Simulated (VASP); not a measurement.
Write the native input for VASP 6.6.1 that does the following.

```
Task                   : single point
Functional             : PBE
Dispersion             : D3(BJ)
Potentials or basis    : VASP PAW PBE potentials, release 64 (Zr_sv, O)
Cutoff                 : 520 eV
k mesh                 : 9 × 9 × 1
Occupations            : gaussian, width 0.02 eV
Spin                   : no spin polarisation
Dipole correction      : yes
Further INCAR settings : ALGO = Normal; EDIFF = 1e-06; NBANDS = 19; NELMDL = -8
```

The structure of ZrO2 lies in POSCAR:

```
ZrO2
1.0
    3.2010000000      0.0000000000      0.0000000000
   -1.6005000000      2.7721473175      0.0000000000
    0.0000000000      0.0000000000     32.0000000000
Zr O
1 2
Direct
    0.0000000000      0.0000000000      0.5000000000
    0.3333333333      0.6666666667      0.5302343750
    0.6666666667      0.3333333333      0.4697656250
```

One way to write it, as run:

INCAR

```
PREC = Accurate
ENCUT = 520
EDIFF = 1E-6
ISMEAR = 0
SIGMA = 0.02
LREAL = F
LASPH = T
NELM = 120
ALGO = Normal
ISIF = 2
LWAVE = F
LCHARG = F
LDIPOL = T
IDIPOL = 3
DIPOL = 0.5 0.5 0.500
GGA = PE
IVDW = 12
NBANDS = 19
GGA_COMPAT = F
NELMDL = -8
```

KPOINTS

```
regular mesh
0
Gamma
  9 9 1
```

Potentials or basis: VASP PAW PBE potentials, release 64 (Zr_sv, O).

Launch:

```sh
$ cat potpaw_PBE.64/Zr_sv/POTCAR potpaw_PBE.64/O/POTCAR > POTCAR
$ mpirun -np 1 vasp_std > vasp.out
```

Results of the run:

The largest force is 0.575 eV/Å. The band gap on the k mesh is 4.75 eV (least direct gap 4.94 eV). The dispersion energy per atom is -0.126 eV.

It took 2.3 min on 1 thread of Intel Xeon 8481C, on a shared host, peak memory 0.36 GiB.
